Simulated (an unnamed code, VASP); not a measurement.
H5C5N: VASP beside the unnamed code

```xyz
11
Lattice="15.7854 0.0000 0.0000 0.0000 15.2243 0.0000 0.0000 0.0000 15.0000" Properties=species:S:1:pos:R:3 pbc="T T T"
C     7.4381    8.7174    7.5192
C     6.5523    7.6571    7.3312
C     7.0623    6.3572    7.3178
C     9.1999    7.0958    7.6559
C     8.7925    8.4313    7.6856
N     8.3614    6.0649    7.4760
H     7.0796    9.7472    7.5357
H     5.4843    7.8299    7.1969
H     6.3941    5.5039    7.1725
H    10.2549    6.8380    7.7832
H     9.5237    9.2258    7.8360
```

Alike in both runs: functional PBE; k mesh 1 × 1 × 1; occupations gaussian, width 0.005 eV; no spin polarisation.

The unnamed code relaxed the structure, and its values are those at the end. VASP's run is a single point on that final structure, the one shown.

|  | VASP | unnamed code |
| --- | --- | --- |
| version | VASP 6.6.1 | unnamed code |
| potentials or method | VASP PAW PBE potentials, release 64 (C, N, H) | scalar-relativistic, plane waves, PAW |
| plane-wave cutoff (eV) | 520 | 420 |
| valence electrons in the cell | 30 | 30 |

```csv
,VASP,unnamed code,unnamed code less VASP
gap on the k mesh at the Fermi level (eV),4.03,4.05,+0.020
rms of the force components (eV/Å),0.022,0.001,-0.0211
```

The functional is the same, so the differences come from potentials, cutoffs and numerics.

Run times:

|  | VASP | unnamed code |
| --- | --- | --- |
| wall time | not given | 33 s |
| run on | 1 core | 4 threads |
| processor | Intel Xeon 8481C | Arm Neoverse V1 |
| launch command | `mpirun -np 1 vasp_gam > vasp.out` | `dft run input.yaml --threads 4 --pin off --max-ram 11264MiB --backend cpu --events-out ev --progress --plain --runs-dir out` |

Each time is that of a single run on a shared host, so it is rough. The unnamed code's time covers its whole relaxation, of 6 steps. The unnamed code was a development build. These times show the scale of the cost.
